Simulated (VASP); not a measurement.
Ti2Ni: relaxation of cell and atoms with PBEsol

Ti2Ni:

```
CELL_PARAMETERS angstrom
0.00000 3.47879 3.47879
3.47879 0.00000 3.47879
3.47879 3.47879 0.00000
ATOMIC_POSITIONS crystal
Ti 0.12500 0.12500 0.12500
Ti 0.62500 0.12500 0.12500
Ti 0.12500 0.12500 0.62500
Ti 0.12500 0.62500 0.12500
Ni 0.50000 0.50000 0.50000
Ni 0.75000 0.75000 0.75000
```

```
Program                : VASP 6.6.1
Task                   : relaxation of cell and atoms
Functional             : PBEsol
Potentials or basis    : VASP PAW PBE potentials, release 64 (Ti_sv, Ni)
Cutoff                 : 600 eV
k mesh                 : 10 × 10 × 10
Occupations            : gaussian, width 0.1 eV
Spin                   : no spin polarisation
Dipole correction      : no
Further INCAR settings : ALGO = Normal; EDIFF = 1e-07; IBRION = 2; EDIFFG = -0.01; NSW = 80; ISIF = 3
```

```yaml
Relaxed_volume: 14.25 Å³/atom
Relaxed_cell: a = 4.945 Å, b = 4.945 Å, c = 4.945 Å, α = 60.00°, β = 60.00°, γ = 60.00°
Space_group_after_relaxing_to_0.1_Å: Fd-3m (No. 227)
Energy_gained_by_relaxing: 1.3 meV/atom
Ionic_steps: 3
Pressure_after_relaxing: 0.0 GPa
Band_gap_on_the_k_mesh: zero (bands 34 and 35 overlap by 0.47 eV)
```

Step by step:
```csv
step,energy change (eV),largest force (eV/Å),pressure (GPa),volume (Å³)
1,0.0000,0.0000,1.94,84.20
2,-0.0055,0.0000,-0.98,86.28
3,-0.0079,0.0000,-0.01,85.53
```

Final structure:
```cif
data_structure
_symmetry_space_group_name_H-M 'P 1'
_symmetry_Int_Tables_number 1
_cell_length_a 4.9455
_cell_length_b 4.9455
_cell_length_c 4.9455
_cell_angle_alpha 60.000
_cell_angle_beta 60.000
_cell_angle_gamma 60.000
_cell_volume 85.53
loop_
_atom_site_label
_atom_site_type_symbol
_atom_site_fract_x
_atom_site_fract_y
_atom_site_fract_z
_atom_site_occupancy
Ti1 Ti 0.12500 0.12500 0.12500 1
Ti2 Ti 0.62500 0.12500 0.12500 1
Ti3 Ti 0.12500 0.12500 0.62500 1
Ti4 Ti 0.12500 0.62500 0.12500 1
Ni1 Ni 0.50000 0.50000 0.50000 1
Ni2 Ni 0.75000 0.75000 0.75000 1
```

Levels at points of the mesh, in eV from the Fermi level:
```csv
k point,band 31,band 32,band 33,band 34,band 35,band 36,band 37,band 38
"(0.00, 0.00, 0.00)",-1.34,-0.36,-0.36,-0.36,-0.18,-0.18,3.25,3.47
"(0.50, 0.00, 0.00)",-0.55,-0.55,-0.29,-0.29,0.56,0.56,0.80,1.19
"(0.50, 0.50, 0.00)",-0.86,-0.86,0.15,0.15,0.21,0.21,1.23,1.23
```

Wall time 16 min on 1 thread of Oxide Virtual Turin-like Processor, on a shared host, peak memory 0.31 GiB.

Caveat: the PAW data sets were made with another functional, which shifts forces and pressure a little. Spin polarisation is off, so any magnetic state and its effect on volume and gap are missing.
